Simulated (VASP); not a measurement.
## BAs: relaxation of cell and atoms with PBE

The system is BAs.

```
B As
1.0
     4.15333    0.00000    0.00000
    -2.07667    3.59689    0.00000
     0.00000    0.00000    4.49852
B As
2 2
Cartesian
  0.0000 2.3979 2.2493
  2.0767 1.1990 2.2493
  0.0000 2.3979 0.0000
  2.0767 1.1990 0.0000
```

The cell was generated, and may not be a known phase.

- Program: VASP 6.6.1
- Task: relaxation of cell and atoms
- Functional: PBE
- Potentials or basis: VASP PAW PBE potentials, release 64 (B, As)
- Cutoff: 600 eV
- k mesh: 12 × 12 × 10
- Occupations: gaussian, width 0.1 eV
- Spin: no spin polarisation
- Dipole correction: no
- Further INCAR settings: ALGO = Normal; EDIFF = 1e-06; IBRION = 2; EDIFFG = -0.01; NSW = 100; ISIF = 3

```yaml
Relaxed_volume: 16.93 Å³/atom
Relaxed_cell: a = 4.178 Å, b = 4.178 Å, c = 4.481 Å, α = 90.00°, β = 90.00°, γ = 120.00°
Space_group_after_relaxing_to_0.1_Å: P6/mmm (No. 191)
Energy_gained_by_relaxing: 0.8 meV/atom
Ionic_steps: 5
Pressure_after_relaxing: 0.0 GPa
Band_gap_on_the_k_mesh: zero (bands 8 and 9 overlap by 2.16 eV)
```

The path:
```tsv
step	energy change (eV)	largest force (eV/Å)	pressure (GPa)	volume (Å³)
1	0.0000	0.0000	0.38	67.20
2	-0.0030	0.0000	0.10	67.59
3	-0.0030	0.0000	0.08	67.63
4	-0.0030	0.0000	0.07	67.64
5	-0.0031	0.0000	-0.05	67.72
```

Final structure:
```xyz
4
Lattice="4.1776 0.0000 0.0000 -2.0888 3.6179 0.0000 0.0000 0.0000 4.4808" Properties=species:S:1:pos:R:3 pbc="T T T"
B     0.0000    2.4120    2.2404
B     2.0888    1.2060    2.2404
As    0.0000    2.4120    4.4808
As    2.0888    1.2060    0.0000
```

Levels at points of the mesh, in eV from the Fermi level:
```csv
k point,band 6,band 7,band 8,band 9,band 10,band 11
"(0.00, 0.00, 0.00)",-4.63,-1.51,0.34,0.34,1.06,1.06
"(0.50, 0.00, 0.00)",-3.70,-3.27,-2.95,0.18,3.72,3.74
"(0.00, 0.00, 0.50)",-3.12,-0.68,-0.68,1.14,1.14,1.21
"(0.50, 0.00, 0.50)",-2.39,-1.67,0.26,1.92,3.05,3.84
```

Run time: 120 s on 1 thread of Intel(R) Xeon(R) 6975P-C (Granite Rapids) (shared host), peak memory 0.29 GiB.
